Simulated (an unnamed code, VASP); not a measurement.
# SnTe: VASP beside the unnamed code

The input INCAR:

```
SYSTEM = SnTe
ALGO     = Normal         ! electronic algorithm
EDIFF    = 1E-7           ! SCF threshold, eV
ENCUT    = 520            ! plane-wave cutoff, eV
GGA      = CA             ! functional
ISIF     = 2              ! what is computed and relaxed
ISMEAR   = 0              ! smearing method
LASPH    = .TRUE.         ! aspherical terms in the spheres
LCHARG   = .TRUE.         ! write CHGCAR
LELF     = .TRUE.         ! ELF
LREAL    = .FALSE.        ! projectors in reciprocal space
LVHAR    = .TRUE.       
LWAVE    = .FALSE.        ! write WAVECAR
NBANDS   = 17             ! bands
NELM     = 60             ! most SCF steps
PREC     = Accurate       ! precision mode
SIGMA    = 0.15           ! smearing width, eV
```

File KPOINTS:

```
k-points
0
G
  12 12 12
  0 0 0
```

Contents of POSCAR:

```
SnTe
1.0
    4.3439787500      0.0000000000      0.0000000000
    0.0000000000      3.9047000000      0.0000000000
    0.0000000000      0.0000000000      3.9047000000
Sn Te
1 1
Direct
    0.0000000000      0.0000000000      0.0000000000
    0.5000000000      0.5000000000      0.5000000000
```

Input for the unnamed code:

```yaml
crystal:
  lattice:
    - [4.34397875, 0.0, 0.0]
    - [0.0, 3.9047, 0.0]
    - [0.0, 0.0, 3.9047]
  atoms:
    - { symbol: Sn, position: [0.0, 0.0, 0.0] }
    - { symbol: Te, position: [0.5, 0.5, 0.5] }
basis:
  ecutwfc: 420
kpoints:
  mp_grid: { grid: [12, 12, 12] }
hamiltonian:
  xc: lda
scf:
  occupations: { method: gaussian, width: 0.15 }
output:
  forces: true
  stress: true
  eigenvalues: true
```

Change from the starting cell: strain +0.1125 x Voigt [1, 0, 0, 0, 0, 0], atoms carried along.

Alike in both runs: task single point; functional LDA; k mesh 12 × 12 × 12; occupations gaussian, width 0.15 eV; no spin polarisation.

|  | VASP | unnamed code |
| --- | --- | --- |
| version | VASP 6.6.1 | unnamed code |
| potentials or method | VASP PAW LDA potentials, release 64 (Sn_d, Te) | scalar-relativistic, plane waves, PAW |
| plane-wave cutoff (eV) | 520 | 420 |
| valence electrons in the cell | 20 | 30 |

```tsv
	VASP	unnamed code	unnamed code less VASP
gap on the k mesh at the Fermi level (eV)	none	none	-
pressure (GPa)	-6.9	-6.9	+0.01
traceless stress, the component that is largest in VASP (GPa)	-2.05	-2.05	+0.001
```

LDA's correlation is that of Perdew and Zunger in VASP and of Perdew and Wang (1992) in the unnamed code. A gap of «none» marks a metal or a gap that the smearing closes. VASP's potentials hold 20 valence electrons a cell and the unnamed code's 30, so a difference there can come from the potentials and not from the codes.

Neither program's run includes spin-orbit coupling.
